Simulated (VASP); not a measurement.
Set up this calculation in VASP 6.6.1, as the native input.

| Quantity | Value |
| --- | --- |
| Task | single point |
| Functional | PBE |
| Potentials or basis | VASP PAW PBE potentials, release 64 (Fr_sv, F) |
| Cutoff | 520 eV |
| k mesh | 6 × 6 × 6 |
| Occupations | gaussian, width 0.05 eV |
| Spin | no spin polarisation |
| Dipole correction | no |
| Further INCAR settings | ALGO = Normal; EDIFF = 1e-06; NBANDS = 24 |

The structure of FrF lies in POSCAR:

```
FrF
1.0
    0.0000000000      3.4031159828      3.4031159828
    3.4031159828      0.0000000000      3.4031159828
    6.8062319656      6.8062319656      0.0000000000
Fr F
2 2
Direct
    0.0000000000      0.0000000000      0.0000000000
    0.0000000000      0.0000000000      0.5000000000
    0.2500000000      0.2500000000      0.1250000000
    0.2500000000      0.2500000000      0.6250000000
```

The input as run:

INCAR

```
PREC     = Accurate       # precision mode
ENCUT    = 520            # plane-wave cutoff, eV
EDIFF    = 1E-6           # SCF threshold, eV
ISMEAR   = 0              # smearing method
SIGMA    = 0.05           # smearing width, eV
LREAL    = F              # projectors in reciprocal space
LASPH    = T              # aspherical terms in the spheres
NELM     = 100            # most SCF steps
ALGO     = Normal         # electronic algorithm
ISIF     = 2              # what is computed and relaxed
LWAVE    = F              # write WAVECAR
LCHARG   = F              # write CHGCAR
GGA      = PE             # functional
NBANDS   = 24             # bands
```

KPOINTS

```
Automatic mesh
0
Gamma
  6 6 6
```

Potentials or basis: VASP PAW PBE potentials, release 64 (Fr_sv, F).

Run with:

```console
$ cat potpaw_PBE.64/Fr_sv/POTCAR potpaw_PBE.64/F/POTCAR > POTCAR
$ mpirun -np 1 vasp_std > vasp.out
```

Results of the run:

| Item | Value |
| --- | --- |
| Pressure | -0.1 GPa |
| Band gap on the k mesh | 3.98 eV |

Caveat: spin-orbit coupling is left out, which moves the levels of the heavy elements.

Run time: 73 s on 1 thread of Intel(R) Xeon(R) 6975P-C (Granite Rapids), with other jobs on the host, peak memory 0.37 GiB.
